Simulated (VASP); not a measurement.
Set up this calculation in VASP 6.6.1, as the native input.

```yaml
Task: single point
Functional: b88 exchange, pbe correlation
Potentials_or_basis: VASP PAW PBE potentials, release 64 (Zn, O_h)
Cutoff: 1340 eV
k_mesh: 9 × 9 × 5
Occupations: fermi-dirac, width 0.05 eV
Spin: no spin polarisation
Dipole_correction: no
Further_INCAR_settings: ALGO = Normal; EDIFF = 1e-06; NBANDS = 26
```

The structure of ZnO lies in POSCAR:

```
ZnO
1.0
    3.1829769797      0.0000000000      0.0000000000
   -1.5914884899      2.7565389241      0.0000000000
    0.0000000000      0.0000000000      5.0994402224
Zn O
2 2
Direct
    0.6666666667      0.3333333333      0.0000000000
    0.3333333333      0.6666666667      0.5000000000
    0.3333333333      0.6666666667      0.8790100000
    0.6666666667      0.3333333333      0.3790100000
```

The input as run:

INCAR

```
SYSTEM = ZnO
  PREC = Accurate
  ENCUT = 1340
  EDIFF = 1E-6
  ISMEAR = -1
  SIGMA = 0.05
  LREAL = .False.
  LASPH = .True.
  NELM = 120
  ALGO = Normal
  ISIF = 2
  LWAVE = .False.
  LCHARG = .False.
  GGA = LIBXC
  LIBXC1 = GGA_X_B88
  LIBXC2 = GGA_C_PBE
  NBANDS = 26
  GGA_COMPAT = .False.
```

KPOINTS

```
regular mesh
0
Gamma
  9 9 5
  0 0 0
```

Potentials or basis: VASP PAW PBE potentials, release 64 (Zn, O_h).

Run with:

```bash
$ cat potpaw_PBE.64/Zn/POTCAR potpaw_PBE.64/O_h/POTCAR > POTCAR
$ mpirun -np 1 vasp_std > vasp.out
```

Results of the run:

```yaml
Pressure: 16.1 GPa
Largest_force: 0.096 eV/Å
Band_gap_on_the_k_mesh: 0.90 eV
```

Caveat: the cell stands under pressure; the PAW data sets were made with another functional, which shifts forces and pressure a little.

Run time: 4 min on 1 thread of AMD EPYC 7R13 Processor (Zen 3), on a shared host, peak memory 0.35 GiB.
